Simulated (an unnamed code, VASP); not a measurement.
# Ge in VASP and in the unnamed code

The input INCAR:

```
PREC     = Accurate       # precision mode
ENCUT    = 520            # plane-wave cutoff, eV
EDIFF    = 1E-6           # SCF threshold, eV
ISMEAR   = 0              # smearing method
SIGMA    = 0.15           # smearing width, eV
LREAL    = F              # projectors in reciprocal space
LASPH    = T              # aspherical terms in the spheres
NELM     = 100            # most SCF steps
ALGO     = Normal         # electronic algorithm
ISIF     = 2              # what is computed and relaxed
LWAVE    = F              # write WAVECAR
LCHARG   = T              # write CHGCAR
GGA      = PS             # functional
LELF     = T              # ELF
LVHAR    = T            
NBANDS   = 21             # bands
```

Contents of KPOINTS:

```
Automatic mesh
0
Gamma
  20 20 20
```

POSCAR

```
Ge
1.0
    0.0000000000      2.8378807263      2.8378807263
    2.8378807263      0.0000000000      2.8378807263
    2.8378807263      2.8378807263      0.0000000000
Ge
2
Direct
    0.5000000000      0.5000000000      0.5000000000
    0.7500000000      0.7500000000      0.7500000000
```

Input for the unnamed code:

```yaml
crystal:
  lattice:
    - [0.0, 2.8378807263, 2.8378807263]
    - [2.8378807263, 0.0, 2.8378807263]
    - [2.8378807263, 2.8378807263, 0.0]
  atoms:
    - { symbol: Ge, position: [0.5, 0.5, 0.5] }
    - { symbol: Ge, position: [0.75, 0.75, 0.75] }
basis:
  ecutwfc: 420
kpoints:
  mp_grid: { grid: [20, 20, 20] }
hamiltonian:
  xc: pbesol
scf:
  occupations: { method: gaussian, width: 0.15 }
output:
  forces: true
  stress: true
  eigenvalues: true
```

Alike in both runs: task single point; functional PBEsol; k mesh 20 × 20 × 20; occupations gaussian, width 0.15 eV; no spin polarisation.

|  | VASP | unnamed code |
| --- | --- | --- |
| version | VASP 6.6.1 | unnamed code |
| potentials or method | VASP PAW PBE potentials, release 64 (Ge_d) | scalar-relativistic, plane waves, PAW |
| plane-wave cutoff (eV) | 520 | 420 |
| valence electrons in the cell | 28 | 28 |

|  | VASP | unnamed code | unnamed code less VASP |
| --- | --- | --- | --- |
| gap on the k mesh at the Fermi level (eV) | none | none | - |
| pressure (GPa) | -0.4 | 0.0 | +0.43 |

VASP's potentials were made for PBE, not for PBEsol. A gap of «none» marks a metal or a gap that the smearing closes.

Time and hardware:

- unnamed code: 11 s of wall time on 1 thread of an Arm Neoverse V2, started by `dft run input.yaml --threads 1 --pin off --max-ram 2560MiB --backend cpu --events-out ev --progress --plain --runs-dir out`.

Each time is that of a single run on a host shared with other jobs, which can slow it. A time includes anything else that the run computed. The unnamed code was a development build. These times show the scale of the cost.
